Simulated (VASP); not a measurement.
## SiC: single point with PBE+D3(BJ)

Crystal: SiC.

```
Si C
1.0
     3.04972    0.00000    0.00000
    -1.52486    2.64113    0.00000
     0.00000    0.00000    5.00367
Si C
2 2
Direct
  0.33333 0.66667 0.00458
  0.66667 0.33333 0.50458
  0.33333 0.66667 0.38042
  0.66667 0.33333 0.88042
```

```json
{"Program": "VASP 6.6.1", "Task": "single point", "Functional": "PBE", "Dispersion": "D3(BJ)", "Potentials or basis": "VASP PAW PBE potentials, release 64 (Si, C)", "Cutoff": "600 eV", "k mesh": "8 × 8 × 6", "Occupations": "gaussian, width 0.05 eV", "Spin": "no spin polarisation"}
```

| Quantity | Value |
| --- | --- |
| Pressure | 4.5 GPa |
| Largest force | 0.005 eV/Å |
| Band gap on the k mesh | 2.49 eV (least direct gap 4.02 eV) |
| Dispersion energy per atom | -0.309 eV |

Forces in eV/Å, atoms in the order of the input:
```
Si   0.000  0.000  0.005
Si   0.000  0.000  0.005
C    0.000  0.000 -0.005
C    0.000  0.000 -0.005
```

Levels at points of the mesh, in eV from the valence-band top:
| k point | band 4 | band 5 | band 6 | band 7 | band 8 | band 9 | band 10 | band 11 | band 12 | band 13 |
| --- | --- | --- | --- | --- | --- | --- | --- | --- | --- | --- |
| (0.00, 0.00, 0.00) | -1.33 | -1.33 | -0.11 | 0.00 | 0.00 | 5.02 | 6.49 | 6.82 | 6.82 | 7.97 |
| (0.50, 0.00, 0.00) | -6.35 | -5.52 | -3.37 | -3.36 | -1.20 | 2.82 | 4.25 | 7.08 | 7.23 | 10.32 |
| (0.00, 0.00, 0.50) | -4.49 | -0.72 | -0.72 | -0.72 | -0.72 | 6.12 | 6.12 | 7.49 | 7.49 | 7.49 |
| (0.50, 0.00, 0.50) | -8.38 | -2.48 | -2.48 | -2.35 | -2.35 | 3.34 | 3.34 | 5.37 | 5.37 | 10.56 |

Wall time 18 s on 1 thread of Intel(R) Xeon(R) Platinum 8259CL CPU @ 2.50GHz (Skylake/Cascade Lake), on a shared host, peak memory 0.18 GiB.

Caveat: the cell stands under pressure. A hybrid or GW would open this gap; PBE tends to underestimate it.
